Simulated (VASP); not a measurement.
CsYbF6: single point with PBE

CsYbF6:

```xyz
8
Lattice="5.4012 0.0000 0.0000 -0.5177 5.3763 0.0000 -0.5177 -0.5699 5.3461" Properties=species:S:1:pos:R:3 pbc="T T T"
Cs    2.1829    2.4032    2.6730
F     3.2088    4.2741    0.4346
F    -0.3284    3.1920    4.2961
F     3.9469    0.0502    3.6294
F     1.1571    0.5323    4.9114
F     4.6942    1.6144    1.0500
F     0.4190    4.7562    1.7166
Yb    0.0000    0.0000    0.0000
```

```yaml
Program: VASP 6.6.1
Task: single point
Functional: PBE
Potentials_or_basis: VASP PAW PBE potentials, release 64 (Cs_sv, F, Yb)
Cutoff: 800 eV
k_mesh: 4 × 4 × 4
Occupations: gaussian, width 0.0138 eV
Spin: no spin polarisation
```

```json
{"Pressure": "2.3 GPa", "Largest force": "0.530 eV/Å", "Band gap on the k mesh": "zero (an odd number of electrons rules out a gap without spin polarisation)"}
```

Forces in eV/Å, atoms in the order of the input:
```
Cs   0.000  0.000  0.000
F   -0.431 -0.295  0.091
F    0.163 -0.417 -0.284
F   -0.253  0.139 -0.445
F    0.431  0.295 -0.091
F   -0.163  0.417  0.284
F    0.253 -0.139  0.445
Yb   0.000  0.000  0.000
```

Stress tensor (GPa, compression positive):
```
2.29 0.11 0.13
0.11 2.32 0.14
0.13 0.14 2.35
```

Levels at points of the mesh, in eV from the Fermi level:
| k point | band 35 | band 36 | band 37 | band 38 | band 39 | band 40 |
| --- | --- | --- | --- | --- | --- | --- |
| (0.00, 0.00, 0.00) | -0.29 | -0.28 | 0.04 | 0.14 | 0.14 | 7.92 |
| (0.50, 0.00, 0.00) | -0.28 | -0.22 | -0.15 | 0.02 | 0.08 | 9.55 |
| (0.50, 0.50, 0.00) | -0.27 | -0.22 | -0.02 | 0.00 | 0.04 | 9.46 |
| (0.50, 0.50, 0.50) | -0.30 | -0.22 | -0.09 | -0.09 | -0.05 | 9.66 |

Run time: 16 min on 4 MPI ranks on Intel(R) Xeon(R) Platinum 8259CL CPU @ 2.50GHz (Skylake/Cascade Lake), with other jobs on the host, peak memory 0.63 GiB a rank.

Caveat: spin-orbit coupling is left out, which moves the levels of the heavy elements; an odd number of electrons without spin polarisation forces a metal; a magnetic or distorted state may lie lower. Spin polarisation is off, so any magnetic state and its effect on volume and gap are missing.
